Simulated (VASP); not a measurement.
**Re: electric field gradients with PBE**

Re:

```
Re
1.0
     2.58033    0.00000    0.00000
     0.00000    2.58033    0.00000
     0.00000    0.00000    2.58033
Re
1
Direct
  0.00000 0.00000 0.00000
```

This isn't the form of Re at room conditions, which is hcp.

| Property | Result |
| --- | --- |
| Program | VASP 6.6.1 |
| Task | electric field gradients |
| Functional | PBE |
| Potentials or basis | VASP PAW PBE potentials, release 64 (Re) |
| Cutoff | 520 eV |
| k mesh | 12 × 12 × 12 |
| Occupations | fermi-dirac, width 0.08 eV |
| Spin | non-collinear spin, zero start, spin-orbit coupling |
| Starting moments | [[0.0, 0.0, 0.0]] μB |
| Dipole correction | no |
| Further INCAR settings | ALGO = Normal; EDIFF = 1e-08; NBANDS = 18 |

```
Pressure                                              : -0.3 GPa
Net moment                                            : 0.00 μB per cell
Largest electric field gradient by atom               : zero within the noise of the run
Valence electrons inside the program's atomic spheres : Re 6.04
```

Moments on the atoms (μB; x, y, z):
```
Re  0.00 0.00 0.00
```

Wall time 66 s on 1 thread of Intel Xeon 8259CL, with other jobs on the host, peak memory 0.18 GiB.
